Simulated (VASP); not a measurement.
A run of VASP 6.6.1 is set up as follows.

File INCAR:

```
SYSTEM = Ta3N
ALGO = Normal ; EDIFF = 1E-6
ENCUT = 520 ; GGA = PE
ISIF = 2 ; ISMEAR = 0
LASPH = .True. ; LCHARG = .False.
LREAL = .False. ; LWAVE = .False.
NBANDS = 27 ; NELM = 80
PREC = Accurate ; SIGMA = 0.15
```

Contents of KPOINTS:

```
k-points
0
Gamma
  18 18 6
  0 0 0
```

POSCAR

```
Ta3N
1.0
    3.0217748255      0.0000000000      0.0000000000
   -1.5108874128      2.6169337634      0.0000000000
    0.0000000000      0.0000000000      7.5575881873
Ta N
3 1
Direct
    0.0551617021      0.0275808510      0.5270075785
    0.3884950354      0.6942475177      0.2006026332
    0.7218283687      0.3609141844      0.8534125238
    0.0000000000      0.0000000000      0.0000000000
```

Potentials or basis: VASP PAW PBE potentials, release 64 (Ta_pv, N).

Run with:

```bash
$ cat potpaw_PBE.64/Ta_pv/POTCAR potpaw_PBE.64/N/POTCAR > POTCAR
$ mpirun -np 1 vasp_std > vasp.out
```

**Question.** What does it give for the largest force?

**Answer.** 3.573 eV/Å.

**Question.** What does it give for the pressure?

**Answer.** 4.4 GPa.

**Question.** Predict the band gap on the k mesh.

**Answer.** Zero (bands 19 and 20 overlap by 1.08 eV).

Stress tensor (GPa, compression positive):
```
 3.56 -2.19  0.47
-2.19  6.09  0.27
 0.47  0.27  3.47
```

Caveat: the cell differs from its parent crystal (all Ta atoms moved -0.250 Å, as atom 1 towards its neighbour atom 2 (Ta) at 3.021 Å); the cell stands under pressure; spin-orbit coupling is left out, which moves the levels of the heavy elements; forces of over 1 eV/Å act on the atoms, so gaps and moduli don't describe the material at rest.

Timing: the PBE single point behind this (4 atoms in its input) took 13 min of wall time on one MPI rank of Intel Xeon Platinum 8488C (Sapphire Rapids). The host was shared, so the time is rough.
